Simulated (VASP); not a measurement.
Write the native input for VASP 6.6.1 that does the following.

* Task: single point
* Functional: PBE
* Potentials or basis: VASP PAW PBE potentials, release 64 (Co)
* Cutoff: 520 eV
* k mesh: 15 × 15 × 1
* Occupations: fermi-dirac, width 0.1 eV
* Spin: collinear spin, ferromagnetic start
* Starting moments: [1.7, 1.7, 1.7] μB
* Dipole correction: yes
* Further INCAR settings: ALGO = Normal; EDIFF = 1e-06; NBANDS = 24

The structure of Co lies in POSCAR:

```
Co
1.0
    2.4930397743      0.0000000000      0.0000000000
   -1.2465198872      2.1590357772      0.0000000000
    0.0000000000      0.0000000000     20.0369000000
Co
3
Direct
    0.0000000000      0.0000000000      0.3992626231
    0.3333333340      0.6666666660      0.5000000000
    0.0000000000      0.0000000000      0.6007373769
```

The input as run:

INCAR

```
SYSTEM = Co
ALGO = Normal
DIPOL = 0.5 0.5 0.500
EDIFF = 1E-6
ENCUT = 520
GGA = PE
IDIPOL = 3
ISIF = 2
ISMEAR = -1
ISPIN = 2
LASPH = .True.
LCHARG = .True.
LDIPOL = .True.
LELF = .True.
LMAXMIX = 4
LORBIT = 11
LREAL = .False.
LVACPOTAV = .True.
LVHAR = .True.
LWAVE = .False.
MAGMOM = 1.7 1.7 1.7
NBANDS = 24
NELM = 150
PREC = Accurate
SIGMA = 0.1
```

KPOINTS

```
k-points
0
Gamma
  15 15 1
  0 0 0
```

Potentials or basis: VASP PAW PBE potentials, release 64 (Co).

Run with:

```console
$ cat potpaw_PBE.64/Co/POTCAR > POTCAR
$ mpirun -np 1 vasp_std > vasp.out
```

It gave:

```
Largest force                                         : 0.243 eV/Å
Net moment                                            : 5.09 μB per cell
Site moments                                          : Co +1.73, +1.69 (each value once) μB
Valence electrons inside the program's atomic spheres : Co 8.11, 8.26 (each value once)
```

Run time: 2.5 min on 1 thread of Intel(R) Xeon(R) 6975P-C (Granite Rapids) (shared host), peak memory 0.33 GiB.
